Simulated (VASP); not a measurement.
# SiO2 (P1) in VASP: notebook, part 2 of 2

VASP 6.6.1. The steps go on from the part before.

### Step 3. Single point, PBE

Input file INCAR:

```
ALGO = Normal
EDIFF = 1E-7
ENCUT = 520
GGA = PE
ISIF = 2
ISMEAR = 0
LASPH = T
LCHARG = F
LREAL = F
LWAVE = F
NBANDS = 25
NELM = 80
PREC = Accurate
SIGMA = 0.02
```

Input file KPOINTS:

```
k-points
0
Gamma
  4 4 6
```

Input file POSCAR:

```
SiO2
1.0
   -2.3885848797      2.4146137571      3.7697606263
    2.3704856368     -2.3478870885      3.7159729780
    2.4211115729      2.3804137817     -3.7274496093
Si O
2 4
Direct
   -0.0307515946     -0.0022305666     -0.0007496808
    0.7266070421      0.2897720004      0.5390523173
    0.9500067252      0.6383290985      0.8484468233
    0.3664321211      0.2330867362      0.3625046623
    0.7375185214      0.1218099156      0.1393711296
    0.8822663358      0.0196771364      0.6449320950
```

Potentials or basis: VASP PAW PBE potentials, release 64 (Si, O).

The run is started by

```console
$ cat potpaw_PBE.64/Si/POTCAR potpaw_PBE.64/O/POTCAR > POTCAR
$ mpirun -np 1 vasp_std > vasp.out
```

OUTCAR:

```text
EDIFF = 1E-7
   ENCUT = 520
   GGA = PE
   ISIF = 2
   ISMEAR = 0
   LASPH = T
   LREAL = F
   NELM = 80
   PREC = Accurate

 ion  position               nearest neighbor table
   1  0.969  0.998  0.999-   3 1.51   5 1.60   6 1.65   4 1.70   2 2.87   2 3.03   2 3.11
   2  0.727  0.290  0.539-   4 1.50   3 1.50   6 1.68   5 1.74   1 2.87   1 3.03   1 3.11
   3  0.950  0.638  0.848-   2 1.50   1 1.51
   4  0.366  0.233  0.363-   2 1.50   1 1.70
   5  0.738  0.122  0.139-   1 1.60   2 1.74
   6  0.882  0.020  0.645-   1 1.65   2 1.68

  LATTYP: Found a triclinic cell.
 ALAT       =     5.0741297286
 B/A-ratio  =     1.3269236942
 C/A-ratio  =     0.9936731632
 COS(alpha) =     0.0113706310
 COS(beta)  =     0.5506136748
 COS(gamma) =     0.6752660959

  Lattice vectors:

 A1 = (  -2.3885848797,   2.4146137571,   3.7697606263)
 A2 = (  -4.7590705165,   4.7625008456,   0.0537876483)
 A3 = (  -2.4211115729,  -2.3804137817,   3.7274496093)

Analysis of symmetry for initial positions (statically):
=====================================================================
 Subroutine PRICEL returns:
[... 184 lines left out ...]
 fundamental gap:      5.6513395527
 Fermi energy:         0.2237233921

 k-point     1 :       0.0000    0.0000    0.0000
  band No.  band energies     occupation
      1     -19.9177      2.00000
      2     -17.9661      2.00000
      3     -16.9725      2.00000
      4     -16.5206      2.00000
      5      -9.4382      2.00000
      6      -5.9933      2.00000
[... 661 lines left out ...]
     24      12.6352      0.00000
     25      13.8562      0.00000

 [... further k-points ...]

------------------------ aborting loop because EDIFF is reached ----------------------------------------

  FORCE on cell =-STRESS in cart. coord.  units (eV):
  Direction    XX          YY          ZZ          XY          YZ          ZX
  --------------------------------------------------------------------------------------
  -------------------------------------------------------------------------------------
  Total        7.6442297      4.6092028      6.3915485     -2.3828673      2.8430951      6.7963350
  in kB      142.4378246     85.8850204    119.0961424    -44.4008675     52.9764660    126.6386817
  external PRESSURE =     115.8063292 kB  Pullay stress =       0.0000000 kB

 VOLUME and BASIS-vectors are now :
 -----------------------------------------------------------------------------
  energy-cutoff  :      520.00
  volume of cell :       85.98
      direct lattice vectors                 reciprocal lattice vectors
    -2.388584880  2.414613757  3.769760626    -0.001092322  0.207394354  0.131736119
     2.370485637 -2.347887088  3.715972978     0.209037566 -0.002601421  0.134116048
     2.421111573  2.380413782 -3.727449609     0.207289229  0.207155117 -0.001345358

 POSITION                                       TOTAL-FORCE (eV/Angst)
 -----------------------------------------------------------------------------------
      2.46936      2.37634      3.63686         4.045519     -0.755834      4.430000
      0.25644      2.35729      1.80663        -8.026934      2.028060     -0.165846
      1.29816      2.81483      2.79077        -0.411414      3.096071     -0.029271
      0.55494      1.20044      0.89629         1.360164     -4.169318     -3.783561
     -1.13544      1.82659      2.71341         1.577743      0.183617     -0.222392
     -0.49927      3.61934      0.99510         1.454922     -0.382597     -0.228930
 -----------------------------------------------------------------------------------
    total drift:                                0.000545      0.000039     -0.000066

  FREE ENERGIE OF THE ION-ELECTRON SYSTEM (eV)
  ---------------------------------------------------
  free  energy   TOTEN  =       -46.1565075923 eV

  energy  without entropy=      -46.1565075923  energy(sigma->0) =      -46.15650759
```

OSZICAR:

```text
N       E                     dE             d eps       ncg     rms          rms(c)
DAV:   1     0.179215031775E+03    0.17922E+03   -0.16337E+04  2600   0.115E+03
DAV:   2    -0.410624494004E+02   -0.22028E+03   -0.21083E+03  3585   0.276E+02
DAV:   3    -0.529097829506E+02   -0.11847E+02   -0.11799E+02  3455   0.661E+01
DAV:   4    -0.530252555558E+02   -0.11547E+00   -0.11542E+00  3111   0.742E+00
DAV:   5    -0.530266651999E+02   -0.14096E-02   -0.14094E-02  3477   0.804E-01    0.220E+01
DAV:   6    -0.461965439597E+02    0.68301E+01   -0.20752E+01  3212   0.292E+01    0.111E+01
DAV:   7    -0.461683315580E+02    0.28212E-01   -0.83311E-01  3342   0.511E+00    0.375E+00
DAV:   8    -0.461506400637E+02    0.17691E-01   -0.49004E-02  3412   0.180E+00    0.154E+00
DAV:   9    -0.461551544603E+02   -0.45144E-02   -0.28073E-02  3367   0.127E+00    0.283E-01
DAV:  10    -0.461560319028E+02   -0.87744E-03   -0.13707E-03  2925   0.277E-01    0.124E-01
DAV:  11    -0.461564706543E+02   -0.43875E-03   -0.40876E-04  2808   0.157E-01    0.330E-02
DAV:  12    -0.461564905173E+02   -0.19863E-04   -0.46974E-05  3343   0.711E-02    0.130E-02
DAV:  13    -0.461565063685E+02   -0.15851E-04   -0.16772E-05  2736   0.307E-02    0.968E-03
DAV:  14    -0.461565075402E+02   -0.11717E-05   -0.29977E-06  3214   0.158E-02    0.471E-03
DAV:  15    -0.461565075923E+02   -0.52129E-07   -0.40071E-07  3189   0.538E-03
   1 F= -.46156508E+02 E0= -.46156508E+02  d E =-.211599E-39
```

Wall time 3.4 min (1 thread of Intel Xeon 8259CL, shared host); peak memory 0.28 GiB.

Results:

```
Free energy            : -46.1565 eV
Pressure               : 11.6 GPa
Largest force          : 8.281 eV/Å
Band gap on the k mesh : 5.65 eV
```

Forces in eV/Å, atoms in the order of the input:
```
Si   4.046 -0.756  4.430
Si  -8.027  2.028 -0.166
O   -0.411  3.096 -0.029
O    1.360 -4.169 -3.784
O    1.578  0.184 -0.222
O    1.455 -0.383 -0.229
```

Stress tensor (GPa, compression positive):
```
14.24 -4.44 12.66
-4.44  8.59  5.30
12.66  5.30 11.91
```

Levels at points of the mesh, in eV from the valence-band top:
```csv
k point,band 12,band 13,band 14,band 15,band 16,band 17,band 18,band 19,band 20,band 21
"(0.00, 0.00, 0.00)",-1.67,-1.52,-0.77,-0.06,0.00,5.65,8.42,10.44,10.72,10.91
"(0.50, 0.00, 0.00)",-1.83,-1.53,-0.90,-0.29,-0.10,7.80,9.05,9.43,10.05,10.99
"(0.00, 0.50, 0.00)",-2.07,-1.78,-0.60,-0.20,-0.11,7.95,8.76,9.80,10.50,10.63
"(0.50, 0.50, 0.00)",-1.96,-1.27,-1.06,-0.43,-0.04,8.69,9.04,9.61,10.10,10.52
"(0.00, 0.00, 0.50)",-2.35,-1.00,-0.71,-0.54,-0.25,8.66,9.06,9.73,10.39,10.94
"(0.50, 0.00, 0.50)",-1.55,-1.16,-1.01,-0.77,-0.14,7.77,8.99,9.15,9.82,11.25
"(0.00, 0.50, 0.50)",-1.78,-1.24,-0.91,-0.43,-0.28,8.08,8.22,9.76,10.16,10.84
"(0.50, 0.50, 0.50)",-2.13,-1.54,-1.19,-0.34,-0.16,8.16,8.72,9.97,10.23,11.57
```

Caveat: the stress differs along the axes, from 9 to 14 GPa; forces of over 1 eV/Å act on the atoms, so gaps and moduli don't describe the material at rest. A hybrid or GW would open this gap; PBE tends to underestimate it.

### Step 4. Single point, PBE

Input file INCAR:

```
ALGO = Normal
EDIFF = 1E-7
ENCUT = 520
GGA = PE
ISIF = 2
ISMEAR = 0
LASPH = True
LCHARG = False
LREAL = False
LWAVE = False
NBANDS = 25
NELM = 100
PREC = Accurate
SIGMA = 0.02
```

Input file KPOINTS:

```
k-points
0
Gamma
  6 6 6
```

POSCAR is that of step 3.

The run is started by

```console
$ cat potpaw_PBE.64/Si/POTCAR potpaw_PBE.64/O/POTCAR > POTCAR
$ mpirun -np 1 vasp_std > vasp.out
```

Run time: 5.4 min. Hardware: 1 thread of Intel Xeon 8259CL, shared host; peak memory 0.35 GiB.

Results (log left out):

- Free energy: -46.1565 eV
- Pressure: 11.6 GPa
- Largest force: 8.281 eV/Å
- Band gap on the k mesh: 5.65 eV

Forces on the atoms (eV/Å):
```
Si   4.046 -0.756  4.430
Si  -8.027  2.028 -0.166
O   -0.411  3.096 -0.029
O    1.360 -4.169 -3.784
O    1.578  0.184 -0.222
O    1.455 -0.383 -0.229
```

Stress tensor (GPa, compression positive):
```
14.24 -4.44 12.66
-4.44  8.59  5.30
12.66  5.30 11.91
```

Levels at points of the mesh, in eV from the valence-band top:
```tsv
k point	band 12	band 13	band 14	band 15	band 16	band 17	band 18	band 19	band 20	band 21
(0.00, 0.00, 0.00)	-1.67	-1.52	-0.77	-0.06	0.00	5.65	8.42	10.44	10.72	10.91
(0.50, 0.00, 0.00)	-1.83	-1.53	-0.90	-0.29	-0.10	7.80	9.05	9.43	10.05	10.99
(0.00, 0.50, 0.00)	-2.07	-1.78	-0.60	-0.20	-0.11	7.95	8.76	9.80	10.50	10.63
(0.50, 0.50, 0.00)	-1.96	-1.27	-1.06	-0.43	-0.04	8.69	9.04	9.61	10.10	10.52
(0.00, 0.00, 0.50)	-2.35	-1.00	-0.71	-0.54	-0.25	8.66	9.06	9.73	10.39	10.94
(0.50, 0.00, 0.50)	-1.55	-1.16	-1.01	-0.77	-0.14	7.77	8.99	9.15	9.82	11.25
(0.00, 0.50, 0.50)	-1.78	-1.24	-0.91	-0.43	-0.28	8.08	8.22	9.76	10.16	10.84
(0.50, 0.50, 0.50)	-2.13	-1.54	-1.19	-0.34	-0.16	8.16	8.72	9.97	10.23	11.57
```

Caveat: the stress differs along the axes, from 9 to 14 GPa; forces of over 1 eV/Å act on the atoms, so gaps and moduli don't describe the material at rest. A k mesh can miss the band edges.

### Step 5. Single point, PBE (atoms moved at random and the cell strained at random)

Input file INCAR:

```
PREC = Accurate
ENCUT = 520
EDIFF = 1E-6
ISMEAR = 0
SIGMA = 0.02
LREAL = F
LASPH = T
NELM = 80
ALGO = Normal
ISIF = 2
LWAVE = F
LCHARG = F
GGA = PE
NBANDS = 25
```

Input file KPOINTS:

```
Automatic mesh
0
Gamma
  6 6 8
```

POSCAR is that of step 4.

The run is started by

```console
$ cat potpaw_PBE.64/Si/POTCAR potpaw_PBE.64/O/POTCAR > POTCAR
$ mpirun -np 1 vasp_std > vasp.out
```

Run time: 6.5 min. Hardware: 1 thread of Intel Xeon 8259CL, shared host; peak memory 0.4 GiB.

The run converged. Its results:

- Free energy: -46.1565 eV
- Pressure: 11.6 GPa
- Largest force: 8.281 eV/Å
- Band gap on the k mesh: 5.65 eV

Forces on the atoms (eV/Å):
```
Si   4.046 -0.756  4.430
Si  -8.027  2.028 -0.166
O   -0.411  3.096 -0.029
O    1.360 -4.169 -3.784
O    1.578  0.184 -0.222
O    1.455 -0.383 -0.229
```

Stress tensor (GPa, compression positive):
```
14.24 -4.44 12.66
-4.44  8.59  5.30
12.66  5.30 11.91
```

Levels at points of the mesh, in eV from the valence-band top:
| k point | band 12 | band 13 | band 14 | band 15 | band 16 | band 17 | band 18 | band 19 | band 20 | band 21 |
| --- | --- | --- | --- | --- | --- | --- | --- | --- | --- | --- |
| (0.00, 0.00, 0.00) | -1.67 | -1.52 | -0.77 | -0.06 | 0.00 | 5.65 | 8.42 | 10.44 | 10.72 | 10.91 |
| (0.50, 0.00, 0.00) | -1.83 | -1.53 | -0.90 | -0.29 | -0.10 | 7.80 | 9.05 | 9.43 | 10.05 | 10.99 |
| (0.00, 0.50, 0.00) | -2.07 | -1.78 | -0.60 | -0.20 | -0.11 | 7.95 | 8.76 | 9.80 | 10.50 | 10.63 |
| (0.50, 0.50, 0.00) | -1.96 | -1.27 | -1.06 | -0.43 | -0.04 | 8.69 | 9.04 | 9.61 | 10.10 | 10.52 |
| (0.00, 0.00, 0.50) | -2.35 | -1.00 | -0.71 | -0.54 | -0.25 | 8.66 | 9.06 | 9.73 | 10.39 | 10.94 |
| (0.50, 0.00, 0.50) | -1.55 | -1.16 | -1.01 | -0.77 | -0.14 | 7.77 | 8.99 | 9.15 | 9.82 | 11.25 |
| (0.00, 0.50, 0.50) | -1.78 | -1.24 | -0.91 | -0.43 | -0.28 | 8.08 | 8.22 | 9.76 | 10.16 | 10.84 |
| (0.50, 0.50, 0.50) | -2.13 | -1.54 | -1.19 | -0.34 | -0.16 | 8.16 | 8.72 | 9.97 | 10.23 | 11.57 |

Caveat: the cell differs from its parent crystal (atoms moved at random and the cell strained at random); the stress differs along the axes, from 9 to 14 GPa; forces of over 1 eV/Å act on the atoms, so gaps and moduli don't describe the material at rest.

### Step 6. Overview

| k mesh | gap on the mesh (eV) | pressure (GPa) | largest force (eV/Å) |
| --- | --- | --- | --- |
| 4 × 4 × 4 | 5.65 | 11.6 | 8.28 |
| 4 × 4 × 6 | 5.65 | 11.6 | 8.28 |
| 6 × 6 × 6 | 5.65 | 11.6 | 8.28 |
| 6 × 6 × 8 | 5.65 | 11.6 | 8.28 |

Alike in all rows: task single point; level PBE; potentials or basis VASP PAW PBE potentials, release 64 (Si, O); no spin polarisation; cell as given; cutoff (eV) 520; smearing gaussian 0.02 eV.

Caveats: the stress differs along the axes, from 9 to 14 GPa; forces of over 1 eV/Å act on the atoms, so gaps and moduli don't describe the material at rest.

Absolute energies hang on the potentials; compare differences alone.
